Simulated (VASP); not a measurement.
A run of VASP 6.6.1 is set up as follows.

The input INCAR:

```
PREC     = Accurate       # precision mode
ENCUT    = 500            # plane-wave cutoff, eV
EDIFF    = 1E-6           # SCF threshold, eV
ISMEAR   = 0              # smearing method
SIGMA    = 0.1            # smearing width, eV
LREAL    = F              # projectors in reciprocal space
LASPH    = T              # aspherical terms in the spheres
NELM     = 120            # most SCF steps
ALGO     = Normal         # electronic algorithm
ISIF     = 2              # what is computed and relaxed
LWAVE    = F              # write WAVECAR
LCHARG   = F              # write CHGCAR
GGA      = PE             # functional
NBANDS   = 11             # bands
GGA_COMPAT= F
```

KPOINTS

```
Automatic mesh
0
Gamma
  13 13 7
```

The input POSCAR:

```
Si
1.0
    2.5075087282      0.0000000000      0.0000000000
   -1.2537543641      2.1715661697      0.0000000000
    0.0000000000      0.0000000000      4.2598920784
Si
2
Direct
    0.3333333333      0.6666666667      0.2500000000
    0.6666666667      0.3333333333      0.7500000000
```

Potentials or basis: VASP PAW PBE potentials, release 64 (Si).

Run with:

```sh
$ cat potpaw_PBE.64/Si/POTCAR > POTCAR
$ mpirun -np 1 vasp_std > vasp.out
```

Question: Estimate the band gap on the k mesh.

Answer: Zero (bands 4 and 5 overlap by 13.85 eV).

Question: What does it give for the pressure?

Answer: 30.2 GPa.

Stress tensor (GPa, compression positive):
```
31.02  0.00  0.00
 0.00 31.02  0.00
 0.00  0.00 28.59
```

Caveat: the cell stands under pressure.

The PBE single point behind this (2 atoms in its input) took 8.2 s of wall time on one MPI rank of AMD EPYC 7R13 (Zen 3). The host was shared, so the time is rough.
